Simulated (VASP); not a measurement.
**Ru: single point with LDA**

Crystal: Ru.

```
Ru
1.0
    -1.99105    1.99105    1.06942
     1.99105   -1.99105    1.06942
     1.99105    1.99105   -1.06942
Ru
2
Direct
  0.62500 0.87500 0.75000
  0.37500 0.12500 0.25000
```

```json
{
  "Program": "VASP 6.6.1",
  "Task": "single point",
  "Functional": "LDA",
  "Potentials or basis": "VASP PAW LDA potentials, release 64 (Ru_pv)",
  "Cutoff": "520 eV",
  "k mesh": "20 × 20 × 20",
  "Occupations": "fermi-dirac, width 0.1 eV",
  "Spin": "no spin polarisation",
  "Dipole correction": "no",
  "Further INCAR settings": "ALGO = Normal; EDIFF = 1e-06; NBANDS = 21"
}
```

```json
{"Pressure": "527.6 GPa", "Band gap on the k mesh": "zero (bands 14 and 15 overlap by 3.77 eV)"}
```

Stress tensor (GPa, compression positive):
```
529.23   0.00   0.00
  0.00 529.23   0.00
  0.00   0.00 524.31
```

Levels at points of the mesh, in eV from the Fermi level:
```tsv
k point	band 12	band 13	band 14	band 15	band 16	band 17
(0.00, 0.00, 0.00)	-1.17	-1.17	-0.98	-0.98	4.34	7.16
(0.50, 0.00, 0.00)	-3.64	-0.94	0.50	2.35	2.98	8.55
(0.50, 0.50, 0.00)	-4.93	0.06	0.06	1.37	1.37	2.14
(0.50, 0.50, 0.50)	-2.39	-1.25	-1.25	0.12	0.12	1.59
```

Run time: 110 s on 1 thread of AMD EPYC 9R45 96-Core Processor (Zen 5) (shared host), peak memory 0.25 GiB.

Caveat: the cell stands under pressure; an empty level that is flat over the whole mesh can mark a ghost state of the potentials, or a narrow d or f band.
